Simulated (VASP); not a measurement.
# MoS2 (P6_3/mmc) in VASP: a series of runs

MoS2 is run at these levels: PBE+D3(BJ); tasks: single point.

Program: VASP 6.6.1. These are calculated values, not measurements. Logs are shortened: lines on timing, memory, paths and dates and some standing lists are left out, and cuts for length are marked.

**Experimental background.**

From “Multiwavelength excitation Raman Scattering Analysis of bulk and 2 dimensional MoS2: Vibrational properties of atomically thin MoS2 layers”, 2015, arxiv:1506.03228, for a bulk crystal of MoS2 at 300 K: band gap 1.3 eV (indirect).

How close the calculation comes is told below.

### Step 1. The cell of the first run

The structure is hexagonal, space group P6_3/mmc (No. 194). The conventional cell has a = 3.149 Å, b = 3.149 Å, c = 12.089 Å, α = 90.00°, β = 90.00°, γ = 120.00°. Within 3.2 Å of Mo (site symmetry -6m2) lie 6 S at 2.40 Å and 6 Mo at 3.15 Å. Within 3.2 Å of S (site symmetry 3m) lie 3 Mo at 2.40 Å and 7 S at 3.13 to 3.15 Å.

### Step 2. Single point, PBE+D3(BJ)

The input, INCAR:

```
PREC = Accurate
ENCUT = 500
EDIFF = 1E-6
ISMEAR = 0
SIGMA = 0.02
LREAL = False
LASPH = True
NELM = 120
ALGO = Normal
ISIF = 2
LWAVE = False
LCHARG = True
GGA = PE
IVDW = 12
LELF = True
LVHAR = True
NBANDS = 35
GGA_COMPAT = False
```

The input, KPOINTS:

```
Automatic mesh
0
Gamma
  15 15 4
```

The input, POSCAR:

```
MoS2
1.0
    3.1492952823      0.0000000000      0.0000000000
   -1.5746476412      2.7273697185      0.0000000000
    0.0000000000      0.0000000000     12.0890915736
Mo S
2 4
Direct
    0.3333333333      0.6666666667      0.2500000000
    0.6666666667      0.3333333333      0.7500000000
    0.3333333333      0.6666666667      0.6204762356
    0.6666666667      0.3333333333      0.1204762356
    0.3333333333      0.6666666667      0.8795237644
    0.6666666667      0.3333333333      0.3795237644
```

Potentials or basis: VASP PAW PBE potentials, release 64 (Mo_sv, S).

On the command line:

```sh
cat potpaw_PBE.64/Mo_sv/POTCAR potpaw_PBE.64/S/POTCAR > POTCAR
mpirun -np 1 vasp_std > vasp.out
```

OUTCAR:

```text
PREC = Accurate
   ENCUT = 500
   EDIFF = 1E-6
   ISMEAR = 0
   LREAL = False
   LASPH = True
   NELM = 120
   ISIF = 2
   GGA = PE
   IVDW = 12
 IVDW          = 12

 ion  position               nearest neighbor table
   1  0.333  0.667  0.250-   4 2.40   6 2.40   4 2.40   6 2.40   4 2.40   6 2.40
   2  0.667  0.333  0.750-   3 2.40   5 2.40   3 2.40   5 2.40   3 2.40   5 2.40
   3  0.333  0.667  0.620-   2 2.40   2 2.40   2 2.40
   4  0.667  0.333  0.120-   1 2.40   1 2.40   1 2.40
   5  0.333  0.667  0.880-   2 2.40   2 2.40   2 2.40
   6  0.667  0.333  0.380-   1 2.40   1 2.40   1 2.40

  LATTYP: Found a hexagonal cell.
 ALAT       =     3.1492952823
 C/A-ratio  =     3.8386656347

  Lattice vectors:

 A1 = (   3.1492952823,   0.0000000000,   0.0000000000)
 A2 = (  -1.5746476412,   2.7273697185,   0.0000000000)
 A3 = (   0.0000000000,   0.0000000000,  12.0890915736)

Analysis of symmetry for initial positions (statically):
=====================================================================
 Subroutine PRICEL returns:
 Original cell was already a primitive cell.

 Routine SETGRP: Setting up the symmetry group for a
 hexagonal supercell.

 Subroutine GETGRP returns: Found 24 space group operations
 (whereof 12 operations were pure point group operations)
 out of a pool of 24 trial point group operations.

The static configuration has the point symmetry D_3d.
 The point group associated with its full space group is D_6h.

Analysis of symmetry for dynamics (positions and initial velocities):
=====================================================================
 Subroutine PRICEL returns:
 Original cell was already a primitive cell.

 Routine SETGRP: Setting up the symmetry group for a
 hexagonal supercell.

 Subroutine GETGRP returns: Found 24 space group operations
 (whereof 12 operations were pure point group operations)
 out of a pool of 24 trial point group operations.

The dynamic configuration has the point symmetry D_3d.
 The point group associated with its full space group is D_6h.

 Subroutine INISYM returns: Found 24 space group operations
 (whereof 12 operations are pure point group operations),
 and found     1 'primitive' translations

----------------------------------------------------------------------------------------

                                     Primitive cell

  volume of cell :     103.8367

  direct lattice vectors                    reciprocal lattice vectors
     3.149295282  0.000000000  0.000000000     0.317531356  0.183326814  0.000000000
    -1.574647641  2.727369718  0.000000000     0.000000000  0.366653627  0.000000000
     0.000000000  0.000000000 12.089091574     0.000000000  0.000000000  0.082719201

  length of vectors
     3.149295282  3.149295282 12.089091574     0.366653627  0.366653627  0.082719201

  position of ions in fractional coordinates (direct lattice)
     0.333333333  0.666666667  0.250000000
     0.666666667  0.333333333  0.750000000
     0.333333333  0.666666667  0.620476236
     0.666666667  0.333333333  0.120476236
     0.333333333  0.666666667  0.879523764
     0.666666667  0.333333333  0.379523764

  ion indices of the primitive-cell ions
   primitive index   ion index
                 1           1
                 2           2
                 3           3
                 4           4
                 5           5
                 6           6

----------------------------------------------------------------------------------------

 KPOINTS: Automatic mesh

Automatic generation of k-mesh.
 Grid dimensions read from file:
 generate k-points for:   15   15    4

 Generating k-lattice:

  Cartesian coordinates                     Fractional coordinates (reciprocal lattice)
     0.021168757  0.012221788  0.000000000     0.066666667 -0.000000000  0.000000000
     0.000000000  0.024443575  0.000000000     0.000000000  0.066666667  0.000000000
     0.000000000  0.000000000  0.020679800     0.000000000  0.000000000  0.250000000

  Length of vectors
     0.024443575  0.024443575  0.020679800

  Shift w.r.t. Gamma in fractional coordinates (k-lattice)
     0.000000000  0.000000000  0.000000000

 Subroutine IBZKPT returns following result:
 ===========================================

 Found     81 irreducible k-points:

 Following reciprocal coordinates:
            Coordinates               Weight
  0.000000  0.000000  0.000000      1.000000
  0.066667 -0.000000  0.000000      6.000000
  0.133333  0.000000  0.000000      6.000000
  0.200000  0.000000  0.000000      6.000000
  0.266667  0.000000  0.000000      6.000000
  0.333333 -0.000000  0.000000      6.000000
[... 16 lines left out ...]
  0.333333  0.200000  0.000000     12.000000
  0.400000  0.200000  0.000000      6.000000
 [... further k-points ...]
   k-points           NKPTS =     81   k-points in BZ     NKDIM =     81   number of bands    NBANDS=     35
   number of dos      NEDOS =    301   number of ions     NIONS =      6
   total plane-waves  NPLWV =  51840
   dimension x,y,z NGX =    24 NGY =   24 NGZ =   90
   dimension x,y,z NGXF=    48 NGYF=   48 NGZF=  180
   ions per type =               2   4
   NGX,Y,Z   is equivalent  to a cutoff of  12.67, 12.67, 12.38 a.u.
   NGXF,Y,Z  is equivalent  to a cutoff of  25.34, 25.34, 24.75 a.u.
 SYSTEM =  unknown system
   PREC   = accura    normal or accurate (medium, high low for compatibility)
   ISTART =      0    job   : 0-new  1-cont  2-samecut
   ICHARG =      2    charge: 1-file 2-atom 10-const
   ISPIN  =      1    spin polarized calculation?
   LNONCOLLINEAR =      F non collinear calculations
   LSORBIT =      F    spin-orbit coupling
   LASPH  =      T    aspherical Exc in radial PAW
   ENCUT  =  500.0 eV  36.75 Ry    6.06 a.u.   5.74  5.74 22.04*2*pi/ulx,y,z
   NELM   =    120;   NELMIN=  2; NELMDL= -5     # of ELM steps
   EDIFF  = 0.1E-05   stopping-criterion for ELM
   LREAL  =      F    real-space projection
   EDIFFG = 0.1E-04   stopping-criterion for IOM
   NSW    =      0    number of steps for IOM
   IBRION =     -1    ionic relax: 0-MD 1-quasi-New 2-CG
   NFREE  =      0    steps in history (QN), initial steepest desc. (CG)
   ISIF   =      2    stress and relaxation
   ISYM   =      2    0-nonsym 1-usesym 2-fastsym
   POTIM  = 0.5000    time-step for ionic-motion
   TEBEG  =    0.0;   TEEND  =   0.0 temperature during run
   PSTRESS=    0.0 pullay stress
   NELECT =      52.0000    total number of electrons
   NUPDOWN=      -1.0000    fix difference up-down
   EMIN   =  10.00;   EMAX   =-10.00  energy-range for DOS
   EFERMI =   0.00;   METHOD = LEGACY
   ISMEAR =     0;   SIGMA  =   0.02  broadening in eV -4-tet -1-fermi 0-gaus
   EFERMI_NEDOS =   21; number of points for ismear=-14 and -15
   IALGO  =     38    algorithm
   IMIX   =      4    mixing-type and parameters
     AMIX     =   0.40;   BMIX     =  1.00
     AMIX_MAG =   1.60;   BMIX_MAG =  1.00
  volume/ion in A,a.u.               =      17.31       116.79
  Fermi-wavevector in a.u.,A,eV,Ry     =   1.300047  2.456732 22.995495  1.690121
  Thomas-Fermi vector in A             =   2.431271
   LORBIT       =      0    0 simple, 1 ext, 2 COOP (PROOUT), +10 PAW based schemes
   GGA     = PE    functional components
   LHFCALC =     F    Hartree Fock is set to
   AEXX    =    0.0000 exact exchange contribution
   IVDW    =    12    specifies the selected vdW correction
   LEPSILON=     F    determine dielectric tensor
   LRPA    =     F    only Hartree local field effects (RPA)
 non-spin polarized calculation
 Gauss-broadening in eV      SIGMA  =   0.02
  energy-cutoff  :      500.00
  volume of cell :      103.84
 maximum number of plane-waves:      2660
 NGX is ok and might be reduce to    24

 number of electron      52.0000003 magnetization

 Free energy of the ion-electron system (eV)
  ---------------------------------------------------
  ext. energy  EPLUGINS =         0.00000000
  ---------------------------------------------------
  free energy    TOTEN  =       -43.54465014 eV

  energy without entropy =      -43.54465014  energy(sigma->0) =      -43.54465014

 E-fermi :   8.0959     XC(G=0): -11.0154

 val. band max:        7.9484855064   @ k =   0.0000   0.0000   0.0000
 cond. band min:       8.7782787628   @ k =   0.2000   0.1333   0.0000
 fundamental gap:      0.8297932564
 Fermi energy:         8.0959482206

 k-point     1 :       0.0000    0.0000    0.0000
  band No.  band energies     occupation
      1     -53.5896      2.00000
      2     -53.5896      2.00000
      3     -27.7534      2.00000
      4     -27.7532      2.00000
      5     -27.5119      2.00000
      6     -27.5119      2.00000
[... 27 lines left out ...]
     34      10.4027      0.00000
     35      13.5919      0.00000

 k-point     2 :       0.0667   -0.0000    0.0000
  band No.  band energies     occupation
      1     -53.5877      2.00000
      2     -53.5877      2.00000
      3     -27.7498      2.00000
      4     -27.7496      2.00000
      5     -27.5303      2.00000
      6     -27.5303      2.00000
[... 27 lines left out ...]
     34      10.3339      0.00000
     35      13.9362      0.00000

 k-point     3 :       0.1333    0.0000    0.0000
  band No.  band energies     occupation
      1     -53.5825      2.00000
      2     -53.5824      2.00000
      3     -27.7395      2.00000
      4     -27.7394      2.00000
      5     -27.5820      2.00000
      6     -27.5820      2.00000
[... 27 lines left out ...]
     34      10.5476      0.00000
     35      14.7197      0.00000
[... 723 lines left out ...]
 k-point    23 :       0.3333    0.2000    0.0000
  band No.  band energies     occupation
      1     -53.5446      2.00000
      2     -53.5446      2.00000
      3     -27.8691      2.00000
      4     -27.8691      2.00000
      5     -27.6870      2.00000
      6     -27.6870      2.00000
[... 27 lines left out ...]
     34      12.3473      0.00000
     35      14.0434      0.00000

 k-point    24 :       0.4000    0.2000    0.0000
  band No.  band energies     occupation
      1     -53.5431      2.00000
      2     -53.5430      2.00000
      3     -27.8773      2.00000
      4     -27.8773      2.00000
      5     -27.6964      2.00000
      6     -27.6964      2.00000
[... 27 lines left out ...]
     34      12.3380      0.00000
     35      13.9086      0.00000

 [... further k-points ...]

------------------------ aborting loop because EDIFF is reached ----------------------------------------

 Edisp (eV)   -2.62533

 E8    (eV) :    -1.0586

  FORCE on cell =-STRESS in cart. coord.  units (eV):
  Direction    XX          YY          ZZ          XY          YZ          ZX
  --------------------------------------------------------------------------------------
  -------------------------------------------------------------------------------------
  Total      -0.08227    -0.08227    -0.12118     0.00000     0.00000     0.00000
  in kB      -1.26942    -1.26942    -1.86981     0.00000     0.00000     0.00000
  external pressure =       -1.47 kB  Pullay stress =        0.00 kB

 VOLUME and BASIS-vectors are now :
 -----------------------------------------------------------------------------
  energy-cutoff  :      500.00
  volume of cell :      103.84
      direct lattice vectors                 reciprocal lattice vectors
     3.149295282  0.000000000  0.000000000     0.317531356  0.183326814  0.000000000
    -1.574647641  2.727369718  0.000000000     0.000000000  0.366653627  0.000000000
     0.000000000  0.000000000 12.089091574     0.000000000  0.000000000  0.082719201

 POSITION                                       TOTAL-FORCE (eV/Angst)
 -----------------------------------------------------------------------------------
     -0.00000      1.81825      3.02227         0.000000     -0.000000     -0.000000
      1.57465      0.90912      9.06682        -0.000000      0.000000     -0.000000
     -0.00000      1.81825      7.50099         0.000000      0.000000      0.013396
      1.57465      0.90912      1.45645        -0.000000      0.000000      0.013396
     -0.00000      1.81825     10.63264         0.000000      0.000000     -0.013396
      1.57465      0.90912      4.58810        -0.000000      0.000000     -0.013396
 -----------------------------------------------------------------------------------
    total drift:                               -0.000000      0.000000     -0.000000

  FREE ENERGIE OF THE ION-ELECTRON SYSTEM (eV)
  ---------------------------------------------------
  free  energy   TOTEN  =       -46.1699844593 eV

  energy  without entropy=      -46.1699844593  energy(sigma->0) =      -46.16998446
```

Run time: 3 min. Hardware: 1 thread of Oxide Virtual Turin-like, shared host; peak memory 0.33 GiB.

Results:

| Property | Result |
| --- | --- |
| Free energy | -46.1700 eV |
| Pressure | -0.1 GPa |
| Largest force | 0.013 eV/Å |
| Band gap on the k mesh | 0.83 eV (least direct gap 1.70 eV) |
| Dispersion energy per atom | -0.438 eV |

Forces in eV/Å, atoms in the order of the input:
```
Mo   0.000  0.000  0.000
Mo   0.000  0.000  0.000
S    0.000  0.000  0.013
S    0.000  0.000  0.013
S    0.000  0.000 -0.013
S    0.000  0.000 -0.013
```

### Step 3. Single point, PBE+D3(BJ)

The input, INCAR:

```
SYSTEM = MoS2
PREC = Accurate
ENCUT = 500
EDIFF = 1E-6
ISMEAR = 0
SIGMA = 0.02
LREAL = .FALSE.
LASPH = .TRUE.
NELM = 120
ALGO = Normal
ISIF = 2
LWAVE = .FALSE.
LCHARG = .FALSE.
GGA = PE
IVDW = 12
NBANDS = 35
GGA_COMPAT = .FALSE.
```

The input, KPOINTS:

```
regular mesh
0
G
  15 15 4
  0 0 0
```

POSCAR is that of step 2.

Potentials or basis: VASP PAW PBE potentials, release 64 (Mo_sv, S).

On the command line:

```sh
cat potpaw_PBE.64/Mo_sv/POTCAR potpaw_PBE.64/S/POTCAR > POTCAR
mpirun -np 1 vasp_std > vasp.out
```

It took 3 min on 1 thread of Oxide Virtual Turin-like, shared host; peak memory 0.33 GiB.

It converged, with:

- Free energy: -46.1700 eV
- Pressure: -0.1 GPa
- Largest force: 0.013 eV/Å
- Band gap on the k mesh: 0.83 eV (least direct gap 1.70 eV)
- Dispersion energy per atom: -0.438 eV

Forces on the atoms (eV/Å):
```
Mo   0.000  0.000  0.000
Mo   0.000  0.000  0.000
S    0.000  0.000  0.013
S    0.000  0.000  0.013
S    0.000  0.000 -0.013
S    0.000  0.000 -0.013
```

Levels at points of the mesh, in eV from the valence-band top:
```csv
k point,band 23,band 24,band 25,band 26,band 27,band 28,band 29,band 30
"(0.00, 0.00, 0.00)",-2.15,-1.27,-1.11,0.00,2.09,2.09,2.13,2.13
"(0.00, 0.00, 0.50)",-2.18,-2.18,-0.26,-0.26,2.10,2.10,2.10,2.10
```

### Step 4. Against experiment

Step 2. Measured gap of MoS2: 1.3 eV (indirect; 300 K; “Multiwavelength excitation Raman Scattering Analysis of bulk and 2 dimensional MoS2: Vibrational properties of atomically thin MoS2 layers”, 2015, arxiv:1506.03228). This calculation gives 0.83 eV (-0.47 eV). Spin-orbit coupling on Mo is left out. The value is that of PBE+D3(BJ) on a finite k mesh, which can miss the band edges, without temperature or zero-point motion. Semilocal functionals fall short of measured gaps as a rule.

Step 3. Measured gap of MoS2: 1.3 eV (indirect; 300 K; “Multiwavelength excitation Raman Scattering Analysis of bulk and 2 dimensional MoS2: Vibrational properties of atomically thin MoS2 layers”, 2015, arxiv:1506.03228). This calculation gives 0.83 eV (-0.47 eV). Spin-orbit coupling on Mo is left out. The value is that of PBE+D3(BJ) on a finite k mesh, which can miss the band edges, without temperature or zero-point motion. Semilocal functionals fall short of measured gaps as a rule.
